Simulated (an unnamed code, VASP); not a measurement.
# One calculation of Al, two programs

INCAR

```
SYSTEM = Al
PREC     = Accurate       ! precision mode
ENCUT    = 400            ! plane-wave cutoff, eV
EDIFF    = 1E-8           ! SCF threshold, eV
ISMEAR   = -1             ! smearing method
SIGMA    = 0.05           ! smearing width, eV
LREAL    = .FALSE.        ! projectors in reciprocal space
LASPH    = .TRUE.         ! aspherical terms in the spheres
NELM     = 120            ! most SCF steps
ALGO     = Normal         ! electronic algorithm
ISIF     = 2              ! what is computed and relaxed
LWAVE    = .FALSE.        ! write WAVECAR
LCHARG   = .FALSE.        ! write CHGCAR
GGA      = PS             ! functional
LEFG     = .TRUE.       
NBANDS   = 8              ! bands
GGA_COMPAT= .FALSE.
```

File KPOINTS:

```
regular mesh
0
G
  14 14 14
  0 0 0
```

The input POSCAR:

```
Al
1.0
    0.0000000000      2.0239800000      2.0037402000
    2.0239800000      0.0000000000      2.0037402000
    2.0239800000      2.0239800000      0.0000000000
Al
1
Direct
    0.0000000000      0.0000000000      0.0000000000
```

Input for the unnamed code:

```yaml
crystal:
  lattice:
    - [0.0, 2.02398, 2.0037402]
    - [2.02398, 0.0, 2.0037402]
    - [2.02398, 2.02398, 0.0]
  atoms:
    - { symbol: Al, position: [0.0, 0.0, 0.0] }
kpoints:
  mp_grid: { grid: [14, 14, 14] }
scf:
  occupations: { method: fermi_dirac, width: 0.05 }
hamiltonian:
  xc: pbesol
  pseudopotentials: { kind: all_electron, datasets: crystal }
output:
  forces: true
  stress: true
  eigenvalues: true
  efg: { contact_densities: true }
```

Change from the starting cell: zz strain of -1 %, crystal datasets.

Alike in both runs: task electric field gradients; functional PBEsol; k mesh 14 × 14 × 14; occupations fermi-dirac, width 0.05 eV; no spin polarisation.

```csv
,VASP,unnamed code
version,VASP 6.6.1,unnamed code
potentials or method,"VASP PAW PBE potentials, release 64 (Al), cutoff 400 eV","all-electron PAW with datasets made for the crystal, scalar-relativistic"
```

```tsv
	VASP	unnamed code	unnamed code less VASP
pressure (GPa)	-1.3	-1.3	-0.03
traceless stress, the component that is largest in VASP (GPa)	0.32	0.32	-0.005
size of Vzz on the site where it differs most (V/Å²)	0.4	0.4	-0.05
```

VASP's potentials were made for PBE, not for PBEsol. The unnamed code ran all-electron here, and VASP with PAW potentials.

Cost of the runs:

|  | unnamed code | VASP |
| --- | --- | --- |
| wall time | 7.5 s | not given |
| run on | 1 thread | 1 core |
| processor | Arm Neoverse V2 | Intel Xeon 8481C |
| launch command | `dft run input.yaml --threads 1 --pin off --max-ram 3072MiB --backend cpu --events-out ev --progress --plain --runs-dir out` | `mpirun -np 1 vasp_std > vasp.out` |

Each time is that of a single run on a shared host, so it is rough. A run may also have computed things that aren't shown. The unnamed code was a development build.
